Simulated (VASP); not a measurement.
Write the native input for VASP 6.6.1 that does the following.

| Property | Result |
| --- | --- |
| Task | single point |
| Functional | PBE |
| Dispersion | D3(BJ) |
| Potentials or basis | VASP PAW PBE potentials, release 64 (Al, P) |
| Cutoff | 400 eV |
| k mesh | 9 × 9 × 1 |
| Occupations | gaussian, width 0.05 eV |
| Spin | no spin polarisation |
| Dipole correction | yes |
| Further INCAR settings | ALGO = Normal; EDIFF = 1e-06; NBANDS = 16; NELMDL = -8 |

The structure of AlP lies in POSCAR:

```
AlP
1.0
    3.9263055728      0.0000000000      0.0000000000
   -1.9631527864      3.4002803691      0.0000000000
    0.0000000000      0.0000000000     17.5175036457
Al P
2 2
Direct
    0.3333333333      0.6666666666      0.2919097822
    0.3333333333      1.1666666666      0.4137532624
    0.6666666667      0.3333333333      0.2568859177
    0.0000000000      1.5000000000      0.4487703184
```

This cell differs from its parent crystal: layers slid over each other, then relaxed in part.

One way to write it, as run:

INCAR

```
SYSTEM = AlP
ALGO = Normal ; DIPOL = 0.5 0.5 0.353
EDIFF = 1E-6 ; ENCUT = 400
GGA = PE ; GGA_COMPAT = .False.
IDIPOL = 3 ; ISIF = 2
ISMEAR = 0 ; IVDW = 12
LASPH = .True. ; LCHARG = .False.
LDIPOL = .True. ; LREAL = .False.
LWAVE = .False. ; NBANDS = 16
NELM = 120 ; NELMDL = -8
PREC = Accurate ; SIGMA = 0.05
```

KPOINTS

```
k-points
0
Gamma
  9 9 1
  0 0 0
```

Potentials or basis: VASP PAW PBE potentials, release 64 (Al, P).

Command:

```console
$ cat potpaw_PBE.64/Al/POTCAR potpaw_PBE.64/P/POTCAR > POTCAR
$ mpirun -np 1 vasp_std > vasp.out
```

It gave:

The largest force is 0.962 eV/Å. The band gap on the k mesh is 0.88 eV (least direct gap 1.48 eV) and the dispersion energy per atom is -0.211 eV.

Caveat: the cell differs from its parent crystal (layers slid over each other, then relaxed in part).

It took 3.2 min on 1 thread of Intel Xeon 8259CL (shared host), peak memory 0.31 GiB.
